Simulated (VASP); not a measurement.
Wanted: the native input for a VASP 6.6.1 run.

```yaml
Task: single point
Functional: LDA
Potentials_or_basis: VASP PAW LDA potentials, release 64 (Pt)
Cutoff: 500 eV
k_mesh: 18 × 18 × 18
Occupations: gaussian, width 0.1 eV
Spin: no spin polarisation
Dipole_correction: no
Further_INCAR_settings: ALGO = Normal; EDIFF = 1e-06; NBANDS = 11
```

The structure of Pt lies in POSCAR:

```
Pt
1.0
    0.0000000000      1.9850569792      1.9850569792
    1.9850569792      0.0000000000      1.9850569792
    1.9850569792      1.9850569792      0.0000000000
Pt
1
Direct
    0.0000000000      0.0000000000      0.0000000000
```

The input as run:

INCAR

```
PREC     = Accurate       # precision mode
ENCUT    = 500            # plane-wave cutoff, eV
EDIFF    = 1E-6           # SCF threshold, eV
ISMEAR   = 0              # smearing method
SIGMA    = 0.1            # smearing width, eV
LREAL    = False          # projectors in reciprocal space
LASPH    = True           # aspherical terms in the spheres
NELM     = 120            # most SCF steps
ALGO     = Normal         # electronic algorithm
ISIF     = 2              # what is computed and relaxed
LWAVE    = False          # write WAVECAR
LCHARG   = True           # write CHGCAR
LELF     = True           # ELF
LVHAR    = True         
NBANDS   = 11             # bands
GGA_COMPAT= False
```

KPOINTS

```
Automatic mesh
0
Gamma
  18 18 18
```

Potentials or basis: VASP PAW LDA potentials, release 64 (Pt).

Command:

```console
$ cat potpaw_LDA.64/Pt/POTCAR > POTCAR
$ mpirun -np 1 vasp_std > vasp.out
```

It gave:

```yaml
Pressure: -14.7 GPa
Band_gap_on_the_k_mesh: zero (bands 5 and 6 overlap by 2.08 eV)
```

Caveat: the cell stands under tension; spin-orbit coupling is left out, which moves the levels of the heavy elements.

Run time: 39 s on 1 thread of Intel Xeon 8259CL, on a shared host, peak memory 0.14 GiB.
